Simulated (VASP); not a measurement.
CsCl: single point with PBEsol

Crystal: CsCl.

```
Cs Cl
1.0
     1.37245    4.31342    4.31342
     4.31342    1.37245    4.31342
     4.31342    4.31342    1.37245
Cs Cl
1 1
Direct
  0.00000 0.00000 0.00000
  0.50000 0.50000 0.50000
```

This cell differs from its parent crystal: ratio of the length along [111] to the lengths across it x 1.7, volume and fractional coordinates fixed.

```json
{
  "Program": "VASP 6.6.1",
  "Task": "single point",
  "Functional": "PBEsol",
  "Potentials or basis": "VASP PAW PBE potentials, release 64 (Cs_sv, Cl)",
  "Cutoff": "500 eV",
  "k mesh": "6 × 6 × 6",
  "Occupations": "gaussian, width 0.05 eV",
  "Spin": "no spin polarisation"
}
```

```yaml
Pressure: -2.1 GPa
Band_gap_on_the_k_mesh: 2.33 eV, direct
```

Stress tensor (GPa, compression positive):
```
-2.11 -3.81 -3.81
-3.81 -2.11 -3.81
-3.81 -3.81 -2.11
```

Levels at points of the mesh, in eV from the valence-band top:
```tsv
k point	band 5	band 6	band 7	band 8	band 9	band 10	band 11	band 12
(0.00, 0.00, 0.00)	-7.66	-0.86	0.00	0.00	2.33	5.27	5.67	5.67
(0.50, 0.00, 0.00)	-7.66	-1.24	-1.19	-0.30	3.58	6.22	6.80	7.95
(0.50, 0.50, 0.00)	-7.71	-0.95	-0.79	-0.21	3.16	4.63	6.59	7.18
(0.50, 0.50, 0.50)	-7.66	-1.43	-0.05	-0.05	3.15	5.90	5.90	6.37
```

It took 120 s on 1 thread of AMD EPYC 7R13, on a shared host, peak memory 0.29 GiB.

Caveat: the PAW data sets were made with another functional, which shifts forces and pressure a little; spin-orbit coupling is left out, which moves the levels of the heavy elements. A k mesh can miss the band edges.
